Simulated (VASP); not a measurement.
Si, 1 atom in the cell. The structure is hexagonal, space group P6/mmm (No. 191). Conventional cell: a = 2.490 Å, b = 2.490 Å, c = 2.343 Å, α = 90.00°, β = 90.00°, γ = 120.00°. Within 3.1 Å of Si (site symmetry 6/mmm) lie 8 Si at 2.34 to 2.49 Å. This isn't the form of Si at room conditions, which is diamond. This cell differs from its parent crystal: strain -0.050 along x and y, -0.050 along z.

| Property | Result |
| --- | --- |
| Program | VASP 6.6.1 |
| Task | single point |
| Functional | LDA |
| Potentials or basis | VASP PAW LDA potentials, release 64 (Si) |
| Cutoff | 500 eV |
| k mesh | 24 × 24 × 20 |
| Occupations | gaussian, width 0.15 eV |
| Spin | no spin polarisation |
| Dipole correction | no |
| Further INCAR settings | ALGO = Normal; EDIFF = 1e-06; NBANDS = 8 |

Potentials or basis: VASP PAW LDA potentials, release 64 (Si).

Run with:

```console
$ cat potpaw_LDA.64/Si/POTCAR > POTCAR
$ mpirun -np 1 vasp_std > vasp.out
```

Hardware: 1 thread of Intel Xeon 8481C, on a shared host.

Question: How long does it take, and how much memory?

Answer: It took 38 s on 1 thread of Intel Xeon 8481C (shared host), peak memory 0.15 GiB. Counts: scf iterations 10, k points 671.
